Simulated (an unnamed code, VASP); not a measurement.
**Au: VASP beside the unnamed code**

```
Au
1.0
    -1.65727    1.70699    1.65727
     1.65727   -1.70699    1.65727
     1.65727    1.70699   -1.65727
Au
1
Direct
  0.00000 0.00000 0.00000
```

Change from the starting cell: strain +0.0300 x Voigt [0, 1, 0, 0, 0, 0], atoms carried along.

Alike in both runs: task single point; functional PBEsol; k mesh 20 × 20 × 20; occupations gaussian, width 0.15 eV; no spin polarisation.

|  | VASP | unnamed code |
| --- | --- | --- |
| version | VASP 6.6.1 | unnamed code |
| potentials or method | VASP PAW PBE potentials, release 64 (Au) | scalar-relativistic, plane waves, PAW |
| plane-wave cutoff (eV) | 520 | 420 |
| valence electrons in the cell | 11 | 19 |

```tsv
	VASP	unnamed code	unnamed code less VASP
gap on the k mesh at the Fermi level (eV)	none	none	-
pressure (GPa)	-12.6	-12.5	+0.14
traceless stress, the component that is largest in VASP (GPa)	0.14	0.14	-0.007
```

VASP's potentials were made for PBE, not for PBEsol. A gap of «none» marks a metal or a gap that the smearing closes. VASP's potentials hold 11 valence electrons a cell and the unnamed code's 19, so a difference there can come from the potentials and not from the codes.

Spin-orbit coupling is off throughout.

Time and hardware:

|  | VASP | unnamed code |
| --- | --- | --- |
| wall time | not given | 15 s |
| run on | 1 core | 1 thread |
| processor | Intel Xeon 6975P-C (Granite Rapids) | Intel Xeon at 2.5 GHz (Skylake/Cascade Lake) |
| launch command | `mpirun -np 1 vasp_std > vasp.out` | `dft run input.yaml --threads 1 --pin off --max-ram 2560MiB --backend cpu --events-out ev --progress --plain --runs-dir out` |

Each run was timed once on a shared host, so it is rough. A run may also have computed things that aren't shown. The unnamed code was a development build. These times show the scale of the cost.
